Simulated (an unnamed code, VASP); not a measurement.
Ge: VASP beside the unnamed code

File POSCAR:

```
Ge
1.0
   -2.4972550274      2.4972550274      1.3764514536
    2.4972550274     -2.4972550274      1.3764514536
    2.4972550274      2.4972550274     -1.3764514536
Ge
2
Direct
    0.2500000000      0.7500000000      0.5000000000
    0.5000000000      0.5000000000      0.0000000000
```

The input INCAR.step1:

```
SYSTEM = Ge
PREC = Accurate ; ENCUT = 520
ISMEAR = 0 ; SIGMA = 0.15
LREAL = .False. ; LASPH = .True.
NELM = 60 ; NBANDS = 21
GGA = PE ; ALGO = Normal
EDIFF = 1E-4 ; LWAVE = .True.
LCHARG = .False.
```

Contents of INCAR.step2:

```
SYSTEM = Ge
PREC = Accurate ; ENCUT = 520
EDIFF = 1E-6 ; ISMEAR = 0
SIGMA = 0.15 ; LREAL = .False.
LASPH = .True. ; NELM = 60
ALGO = Normal ; ISIF = 2
LWAVE = .False. ; LCHARG = .True.
METAGGA = R2SCAN ; LMIXTAU = .True.
LELF = .True. ; LVHAR = .True.
NBANDS = 21 ; ISTART = 1
```

Contents of KPOINTS:

```
regular mesh
0
Gamma
  20 20 20
  0 0 0
```

Input for the unnamed code:

```yaml
crystal:
  lattice:
    - [-2.4972550274, 2.4972550274, 1.3764514536]
    - [2.4972550274, -2.4972550274, 1.3764514536]
    - [2.4972550274, 2.4972550274, -1.3764514536]
  atoms:
    - { symbol: Ge, position: [0.25, 0.75, 0.5] }
    - { symbol: Ge, position: [0.5, 0.5, 0.0] }
basis:
  ecutwfc: 500
kpoints:
  mp_grid: { grid: [20, 20, 20] }
hamiltonian:
  xc: r2scan
scf:
  occupations: { method: gaussian, width: 0.15 }
output:
  forces: true
  stress: true
  eigenvalues: true
  write_density: true
  write_potential: true
  elf: true
  volumetric_format: npy
```

Change from the starting cell: strain -0.030 along x and y, -0.015 along z, atoms carried along.

Alike in both runs: task single point; functional r2SCAN; k mesh 20 × 20 × 20; occupations gaussian, width 0.15 eV; no spin polarisation.

```csv
,VASP,unnamed code
version,VASP 6.6.1,unnamed code
potentials or method,"VASP PAW PBE potentials, release 64 (Ge_d)","scalar-relativistic, plane waves, PAW"
plane-wave cutoff (eV),520,500
valence electrons in the cell,28,28
```

VASP gave:

* gap on the k mesh at the Fermi level (eV): none
* pressure (GPa): 7.6
* traceless stress, the component that is largest in VASP (GPa): 0.00

Q: What did the unnamed code give for the same quantities?

A: gap on the k mesh at the Fermi level (eV): none; pressure (GPa): 7.9; traceless stress, the component that is largest in VASP (GPa): 0.07.

VASP's potentials were made for PBE, not for r2SCAN. A gap of «none» marks a metal or a gap that the smearing closes. With one functional, cell and mesh, what is left measures potentials, basis and numerics.

Cost of the runs:

|  | VASP | unnamed code |
| --- | --- | --- |
| wall time | not given | 105 s |
| run on | 1 core | 1 thread |
| processor | Intel Xeon 6975P-C (Granite Rapids) | Intel Xeon at 2.5 GHz (Skylake/Cascade Lake) |
| launch command | `mpirun -np 1 vasp_std > vasp.out` | `dft run input.yaml --threads 1 --pin off --max-ram 2560MiB --backend cpu --events-out ev --progress --plain --runs-dir out` |

Each time is that of a single run on a host shared with other jobs, which can slow it. A time includes anything else that the run computed. The unnamed code was a development build. These times show the scale of the cost.
